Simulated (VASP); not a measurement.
# Os (P6_3/mmc) in VASP: notebook, part 2 of 2

VASP 6.6.1. The steps go on from the part before.

### Step 4. Electric field gradients, PBEsol (equal xx and yy strain of -1 %)

INCAR

```
PREC = Accurate ; ENCUT = 520
EDIFF = 1E-8 ; ISMEAR = -1
SIGMA = 0.05 ; LREAL = F
LASPH = T ; NELM = 120
ALGO = Normal ; ISIF = 2
LWAVE = F ; LCHARG = F
GGA = PS ; LEFG = T
NBANDS = 15 ; GGA_COMPAT = F
```

KPOINTS

```
regular mesh
0
Gamma
  15 15 9
```

POSCAR

```
Os
1.0
    2.7067589757      0.0000000000      0.0000000000
   -1.3533794879      2.3441220350      0.0000000000
    0.0000000000      0.0000000000      4.3197000000
Os
2
Direct
    0.3333333333      0.6666666667      0.2500000000
    0.6666666667      0.3333333333      0.7500000000
```

Potentials or basis: VASP PAW PBE potentials, release 64 (Os).

Run with:

```console
$ cat potpaw_PBE.64/Os/POTCAR > POTCAR
$ mpirun -np 1 vasp_std > vasp.out
```

OUTCAR:

```text
PREC = Accurate
   ENCUT = 520
   EDIFF = 1E-8
   ISMEAR = -1
   LREAL = F
   LASPH = T
   NELM = 120
   ISIF = 2
   GGA = PS

 ion  position               nearest neighbor table
   1  0.333  0.667  0.250-   2 2.67   2 2.67   2 2.67   2 2.67   2 2.67   2 2.67
   2  0.667  0.333  0.750-   1 2.67   1 2.67   1 2.67   1 2.67   1 2.67   1 2.67

  LATTYP: Found a hexagonal cell.
 ALAT       =     2.7067589757
 C/A-ratio  =     1.5958938490

  Lattice vectors:

 A1 = (   2.7067589757,   0.0000000000,   0.0000000000)
 A2 = (  -1.3533794879,   2.3441220350,   0.0000000000)
 A3 = (   0.0000000000,   0.0000000000,   4.3197000000)

Analysis of symmetry for initial positions (statically):
=====================================================================
 Subroutine PRICEL returns:
 Original cell was already a primitive cell.

 Routine SETGRP: Setting up the symmetry group for a
 hexagonal supercell.

 Subroutine GETGRP returns: Found 24 space group operations
 (whereof 12 operations were pure point group operations)
 out of a pool of 24 trial point group operations.

The static configuration has the point symmetry D_3d.
 The point group associated with its full space group is D_6h.

Analysis of symmetry for dynamics (positions and initial velocities):
=====================================================================
 Subroutine PRICEL returns:
 Original cell was already a primitive cell.

 Routine SETGRP: Setting up the symmetry group for a
 hexagonal supercell.

 Subroutine GETGRP returns: Found 24 space group operations
 (whereof 12 operations were pure point group operations)
 out of a pool of 24 trial point group operations.
[... 578 lines left out ...]
      6       6.5487      2.00000
      7       7.8703      2.00000
      8      11.0622      0.00000
      9      11.7164      0.00000
     10      11.8457      0.00000
     11      14.9249      0.00000
     12      15.6044      0.00000
     13      18.0840      0.00000
     14      21.1723      0.00000
     15      23.6688      0.00000

 [... further k-points ...]

------------------------ aborting loop because EDIFF is reached ----------------------------------------

  FORCE on cell =-STRESS in cart. coord.  units (eV):
  Direction    XX          YY          ZZ          XY          YZ          ZX
  --------------------------------------------------------------------------------------
  -------------------------------------------------------------------------------------
  Total        1.4406833      1.4406833      0.4754574     -0.0000000     -0.0000000      0.0000000
  in kB       84.2162132     84.2162132     27.7932183     -0.0000000     -0.0000000      0.0000000
  external PRESSURE =      65.4085482 kB  Pullay stress =       0.0000000 kB

 VOLUME and BASIS-vectors are now :
 -----------------------------------------------------------------------------
  energy-cutoff  :      520.00
  volume of cell :       27.41
      direct lattice vectors                 reciprocal lattice vectors
     2.706758976  0.000000000  0.000000000     0.369445528  0.213299475  0.000000000
    -1.353379488  2.344122035  0.000000000     0.000000000  0.426598951  0.000000000
     0.000000000  0.000000000  4.319700000     0.000000000  0.000000000  0.231497558

 POSITION                                       TOTAL-FORCE (eV/Angst)
 -----------------------------------------------------------------------------------
     -0.00000      1.56275      1.07993        -0.000000      0.000000      0.000000
      1.35338      0.78137      3.23977         0.000000     -0.000000      0.000000
 -----------------------------------------------------------------------------------
    total drift:                               -0.000000      0.000000     -0.000000

  FREE ENERGIE OF THE ION-ELECTRON SYSTEM (eV)
  ---------------------------------------------------
  free  energy   TOTEN  =       -24.4833335872 eV

  energy  without entropy=      -24.4752010218  energy(sigma->0) =      -24.47926730

 Electric field gradients (V/A^2)
---------------------------------------------------------------------
 ion       V_xx      V_yy      V_zz      V_xy      V_xz      V_yz
---------------------------------------------------------------------
   1      30.081    30.081   -60.162     0.000     0.000    -0.000
   2      30.081    30.081   -60.162     0.000    -0.000     0.000
---------------------------------------------------------------------

 Electric field gradients after diagonalization (V/A^2)
 (convention: |V_zz| > |V_xx| > |V_yy|)
----------------------------------------------------------------------
 ion       V_xx      V_yy      V_zz     asymmetry (V_yy - V_xx)/ V_zz
----------------------------------------------------------------------
   1      30.081    30.081   -60.162       0.000
   2      30.081    30.081   -60.162       0.000
----------------------------------------------------------------------

           NMR quadrupolar parameters

 Cq : quadrupolar parameter    Cq=e*Q*V_zz/h
 eta: asymmetry parameters     (V_yy - V_xx)/ V_zz
 Q  : nuclear electric quadrupole moment in mb (millibarn)
----------------------------------------------------------------------
 ion       Cq(MHz)       eta       Q (mb)
----------------------------------------------------------------------
   1      -0.145       0.000       1.000
   2      -0.145       0.000       1.000
----------------------------------------------------------------------
```

Wall time 32 s (1 thread of Intel Xeon (Emerald Rapids), shared host); peak memory 0.17 GiB.

Results:

```yaml
Free_energy: -24.4833 eV
Pressure: 6.5 GPa
Band_gap_on_the_k_mesh: zero (bands 8 and 9 overlap by 4.03 eV)
Largest_electric_field_gradient_by_atom: Os -60.2 V/Å²
```

Stress tensor (GPa, compression positive):
```
8.42 0.00 0.00
0.00 8.42 0.00
0.00 0.00 2.78
```

Electric field gradients, principal values (V/Å²):
| atom | least | middle | greatest (by size) |
| --- | --- | --- | --- |
| 1 Os | 30.081 | 30.081 | -60.162 |
| 2 Os | 30.081 | 30.081 | -60.162 |

Caveat: the cell differs from its parent crystal (equal xx and yy strain of -1 %); the stress differs along the axes, from 3 to 8 GPa; without QUAD_EFG the Cq values of the log hold for a quadrupole moment of 1 mb, not for the nuclei; the PAW data sets were made with another functional, which shifts forces and pressure a little; spin-orbit coupling is left out, which moves the levels of the heavy elements.

### Step 5. Electric field gradients, PBEsol (zz strain of -3 %)

INCAR

```
SYSTEM = Os
ALGO = Normal ; EDIFF = 1E-8
ENCUT = 520 ; GGA = PS
GGA_COMPAT = .False. ; ISIF = 2
ISMEAR = -1 ; LASPH = .True.
LCHARG = .False. ; LEFG = .True.
LREAL = .False. ; LWAVE = .False.
NBANDS = 15 ; NELM = 120
PREC = Accurate ; SIGMA = 0.05
```

KPOINTS

```
k-points
0
Gamma
  15 15 9
  0 0 0
```

POSCAR

```
Os
1.0
    2.7340999755      0.0000000000      0.0000000000
   -1.3670499878      2.3678000353      0.0000000000
    0.0000000000      0.0000000000      4.1901090000
Os
2
Direct
    0.3333333333      0.6666666667      0.2500000000
    0.6666666667      0.3333333333      0.7500000000
```

Potentials or basis: VASP PAW PBE potentials, release 64 (Os).

Run with:

```console
$ cat potpaw_PBE.64/Os/POTCAR > POTCAR
$ mpirun -np 1 vasp_std > vasp.out
```

OUTCAR:

```text
SYSTEM = Os
   EDIFF = 1E-8
   ENCUT = 520
   GGA = PS
   ISIF = 2
   ISMEAR = -1
   LASPH = .True.
   LREAL = .False.
   NELM = 120
   PREC = Accurate

 ion  position               nearest neighbor table
   1  0.333  0.667  0.250-   2 2.62   2 2.62   2 2.62   2 2.62   2 2.62   2 2.62
   2  0.667  0.333  0.750-   1 2.62   1 2.62   1 2.62   1 2.62   1 2.62   1 2.62

  LATTYP: Found a hexagonal cell.
 ALAT       =     2.7340999755
 C/A-ratio  =     1.5325368632

  Lattice vectors:

 A1 = (   2.7340999755,   0.0000000000,   0.0000000000)
 A2 = (  -1.3670499878,   2.3678000353,   0.0000000000)
 A3 = (   0.0000000000,   0.0000000000,   4.1901090000)

Analysis of symmetry for initial positions (statically):
=====================================================================
 Subroutine PRICEL returns:
 Original cell was already a primitive cell.

 Routine SETGRP: Setting up the symmetry group for a
 hexagonal supercell.

 Subroutine GETGRP returns: Found 24 space group operations
 (whereof 12 operations were pure point group operations)
 out of a pool of 24 trial point group operations.

The static configuration has the point symmetry D_3d.
 The point group associated with its full space group is D_6h.

Analysis of symmetry for dynamics (positions and initial velocities):
=====================================================================
 Subroutine PRICEL returns:
 Original cell was already a primitive cell.

 Routine SETGRP: Setting up the symmetry group for a
 hexagonal supercell.

 Subroutine GETGRP returns: Found 24 space group operations
 (whereof 12 operations were pure point group operations)
 out of a pool of 24 trial point group operations.

The dynamic configuration has the point symmetry D_3d.
 The point group associated with its full space group is D_6h.

 Subroutine INISYM returns: Found 24 space group operations
 (whereof 12 operations are pure point group operations),
 and found     1 'primitive' translations

----------------------------------------------------------------------------------------

                                     Primitive cell

  volume of cell :      27.1259

  direct lattice vectors                    reciprocal lattice vectors
     2.734099975  0.000000000  0.000000000     0.365751073  0.211166481  0.000000000
    -1.367049988  2.367800035  0.000000000     0.000000000  0.422332961  0.000000000
     0.000000000  0.000000000  4.190109000     0.000000000  0.000000000  0.238657276

  length of vectors
     2.734099975  2.734099976  4.190109000     0.422332961  0.422332961  0.238657276

  position of ions in fractional coordinates (direct lattice)
     0.333333333  0.666666667  0.250000000
     0.666666667  0.333333333  0.750000000

  ion indices of the primitive-cell ions
   primitive index   ion index
                 1           1
                 2           2

----------------------------------------------------------------------------------------
[... 87 lines left out ...]
   IALGO  =     38    algorithm
   IMIX   =      4    mixing-type and parameters
     AMIX     =   0.40;   BMIX     =  1.00
     AMIX_MAG =   1.60;   BMIX_MAG =  1.00
  volume/ion in A,a.u.               =      13.56        91.53
  Fermi-wavevector in a.u.,A,eV,Ry     =   1.372945  2.594490 25.646695  1.884979
  Thomas-Fermi vector in A             =   2.498507
   LORBIT       =      0    0 simple, 1 ext, 2 COOP (PROOUT), +10 PAW based schemes
   GGA     = PS    functional components
   LHFCALC =     F    Hartree Fock is set to
   AEXX    =    0.0000 exact exchange contribution
   IVDW    =     0    specifies the selected vdW correction
   LEPSILON=     F    determine dielectric tensor
   LRPA    =     F    only Hartree local field effects (RPA)
 non-spin polarized calculation
  energy-cutoff  :      520.00
  volume of cell :       27.13
 maximum number of plane-waves:       743
   NGX = 11   NGY = 11   NGZ = 15

 number of electron      16.0000000 magnetization

 Free energy of the ion-electron system (eV)
  ---------------------------------------------------
  ext. energy  EPLUGINS =         0.00000000
  ---------------------------------------------------
  free energy    TOTEN  =       -24.42979227 eV

  energy without entropy =      -24.42002246  energy(sigma->0) =      -24.42490737

 E-fermi :   9.7801     XC(G=0): -14.3277

 val. band max:        9.7744984211   @ k =   0.2667   0.1333   0.1111
 cond. band min:       9.7837554003   @ k =   0.2000   0.1333   0.1111
 fundamental gap:      0.0092569792
 Fermi energy:         9.7801429447

 k-point     1 :       0.0000    0.0000    0.0000
  band No.  band energies     occupation
      1      -1.4924      2.00000
      2       1.6808      2.00000
      3       6.5171      2.00000
      4       6.5171      2.00000
      5       7.2074      2.00000
      6       7.5004      2.00000
      7       7.5004      2.00000
      8       7.8566      2.00000
      9       7.8566      2.00000
     10      10.1583      0.00104
     11      11.5468      0.00000
     12      11.5468      0.00000
     13      19.5825      0.00000
     14      23.6603      0.00000
[... 401 lines left out ...]
      2       3.3193      2.00000
      3       3.3931      2.00000
      4       5.5144      2.00000
      5       5.8691      2.00000
      6       6.8666      2.00000
      7       8.2478      2.00000
      8      11.4196      0.00000
      9      11.9714      0.00000
     10      12.4664      0.00000
     11      14.7495      0.00000
     12      15.4219      0.00000
     13      18.0465      0.00000
     14      21.4315      0.00000
     15      24.3946      0.00000

 [... further k-points ...]

------------------------ aborting loop because EDIFF is reached ----------------------------------------

  FORCE on cell =-STRESS in cart. coord.  units (eV):
  Direction    XX          YY          ZZ          XY          YZ          ZX
  --------------------------------------------------------------------------------------
  -------------------------------------------------------------------------------------
  Total        0.9865461      0.9865461      4.6030461     -0.0000000     -0.0000000     -0.0000000
  in kB       58.2697607     58.2697607    271.8761912     -0.0000000     -0.0000000     -0.0000000
  external PRESSURE =     129.4719042 kB  Pullay stress =       0.0000000 kB

 VOLUME and BASIS-vectors are now :
 -----------------------------------------------------------------------------
  energy-cutoff  :      520.00
  volume of cell :       27.13
      direct lattice vectors                 reciprocal lattice vectors
     2.734099975  0.000000000  0.000000000     0.365751073  0.211166481  0.000000000
    -1.367049988  2.367800035  0.000000000     0.000000000  0.422332961  0.000000000
     0.000000000  0.000000000  4.190109000     0.000000000  0.000000000  0.238657276

 POSITION                                       TOTAL-FORCE (eV/Angst)
 -----------------------------------------------------------------------------------
     -0.00000      1.57853      1.04753         0.000000      0.000000      0.000000
      1.36705      0.78927      3.14258        -0.000000     -0.000000      0.000000
 -----------------------------------------------------------------------------------
    total drift:                               -0.000000      0.000000     -0.000000

  FREE ENERGIE OF THE ION-ELECTRON SYSTEM (eV)
  ---------------------------------------------------
  free  energy   TOTEN  =       -24.4297922665 eV

  energy  without entropy=      -24.4200224645  energy(sigma->0) =      -24.42490737

 Electric field gradients (V/A^2)
---------------------------------------------------------------------
 ion       V_xx      V_yy      V_zz      V_xy      V_xz      V_yz
---------------------------------------------------------------------
   1      75.503    75.502  -151.005    -0.000     0.000    -0.000
   2      75.503    75.502  -151.005    -0.000    -0.000     0.000
---------------------------------------------------------------------

 Electric field gradients after diagonalization (V/A^2)
 (convention: |V_zz| > |V_xx| > |V_yy|)
----------------------------------------------------------------------
 ion       V_xx      V_yy      V_zz     asymmetry (V_yy - V_xx)/ V_zz
----------------------------------------------------------------------
   1      75.503    75.502  -151.005       0.000
   2      75.503    75.502  -151.005       0.000
----------------------------------------------------------------------

           NMR quadrupolar parameters

 Cq : quadrupolar parameter    Cq=e*Q*V_zz/h
 eta: asymmetry parameters     (V_yy - V_xx)/ V_zz
 Q  : nuclear electric quadrupole moment in mb (millibarn)
----------------------------------------------------------------------
 ion       Cq(MHz)       eta       Q (mb)
----------------------------------------------------------------------
   1      -0.365       0.000       1.000
   2      -0.365       0.000       1.000
----------------------------------------------------------------------
```

OSZICAR:

```text
N       E                     dE             d eps       ncg     rms          rms(c)
DAV:   1     0.101887015221E+03    0.10189E+03   -0.74761E+03  4058   0.103E+03
DAV:   2    -0.212819503726E+02   -0.12317E+03   -0.10803E+03  4134   0.330E+02
DAV:   3    -0.258909855183E+02   -0.46090E+01   -0.44581E+01  5485   0.565E+01
DAV:   4    -0.259237094582E+02   -0.32724E-01   -0.32656E-01  4512   0.489E+00
DAV:   5    -0.259238733930E+02   -0.16393E-03   -0.16393E-03  5535   0.328E-01    0.260E+01
DAV:   6    -0.247869285715E+02    0.11369E+01   -0.89788E-01  5135   0.805E+00    0.120E+01
DAV:   7    -0.244390140148E+02    0.34791E+00   -0.64906E-01  5268   0.671E+00    0.632E-01
DAV:   8    -0.244327157152E+02    0.62983E-02   -0.73058E-03  4169   0.653E-01    0.405E-01
DAV:   9    -0.244297977904E+02    0.29179E-02   -0.19803E-03  4946   0.454E-01    0.464E-02
DAV:  10    -0.244298081866E+02   -0.10396E-04   -0.58584E-05  5296   0.645E-02    0.113E-02
DAV:  11    -0.244297934180E+02    0.14769E-04   -0.31247E-06  4645   0.187E-02    0.191E-03
DAV:  12    -0.244297924391E+02    0.97890E-06   -0.12837E-07  5219   0.380E-03    0.679E-04
DAV:  13    -0.244297923250E+02    0.11407E-06   -0.28606E-09  3362   0.538E-04    0.345E-04
DAV:  14    -0.244297922762E+02    0.48765E-07   -0.35101E-10  2837   0.151E-04    0.965E-05
DAV:  15    -0.244297922665E+02    0.97365E-08   -0.66139E-11  2529   0.939E-05
   1 F= -.24429792E+02 E0= -.24424907E+02  d E =-.976980E-02
```

Wall time 46 s (1 thread of Intel Xeon 8481C, shared host); peak memory 0.17 GiB.

What came out:

```yaml
Free_energy: -24.4298 eV
Pressure: 12.9 GPa
Band_gap_on_the_k_mesh: zero (bands 8 and 9 overlap by 4.05 eV)
Largest_electric_field_gradient_by_atom: Os -151.0 V/Å²
```

Stress tensor (GPa, compression positive):
```
 5.83  0.00  0.00
 0.00  5.83  0.00
 0.00  0.00 27.19
```

Electric field gradients, principal values (V/Å²):
| atom | least | middle | greatest (by size) |
| --- | --- | --- | --- |
| 1 Os | 75.502 | 75.503 | -151.005 |
| 2 Os | 75.502 | 75.503 | -151.005 |

Caveat: the cell differs from its parent crystal (zz strain of -3 %); the stress differs along the axes, from 6 to 27 GPa; without QUAD_EFG the Cq values of the log hold for a quadrupole moment of 1 mb, not for the nuclei; the PAW data sets were made with another functional, which shifts forces and pressure a little; spin-orbit coupling is left out, which moves the levels of the heavy elements.

### Step 6. Summary

```tsv
cell	gap on the mesh (eV)	pressure (GPa)
a = 2.716, b = 2.716, c = 4.291 Å, angles 90.0, 90.0, 120.0°, 2 atoms	none	6.7
a = 2.770, b = 2.770, c = 4.377 Å, angles 90.0, 90.0, 120.0°, 2 atoms	none	-17.8
a = 2.707, b = 2.707, c = 4.320 Å, angles 90.0, 90.0, 120.0°, 2 atoms	none	6.5
a = 2.734, b = 2.734, c = 4.190 Å, angles 90.0, 90.0, 120.0°, 2 atoms	none	12.9
```

Alike in all rows: task electric field gradients; level PBEsol; potentials or basis VASP PAW PBE potentials, release 64 (Os); no spin polarisation; k mesh 15 × 15 × 9; cutoff (eV) 520; smearing fermi-dirac 0.05 eV.

Caveats: the PAW data sets were made with another functional, which shifts forces and pressure a little; spin-orbit coupling is left out, which moves the levels of the heavy elements; the cell stands under pressure (at least some runs); the cell stands under tension (at least some runs); the stress differs along the axes, from 3 to 8 GPa (at least some runs); the stress differs along the axes, from 6 to 27 GPa (at least some runs).

Absolute energies hang on the potentials; compare differences alone.

The gap in the log of VASP goes by the Fermi energy; the results here count the filled bands.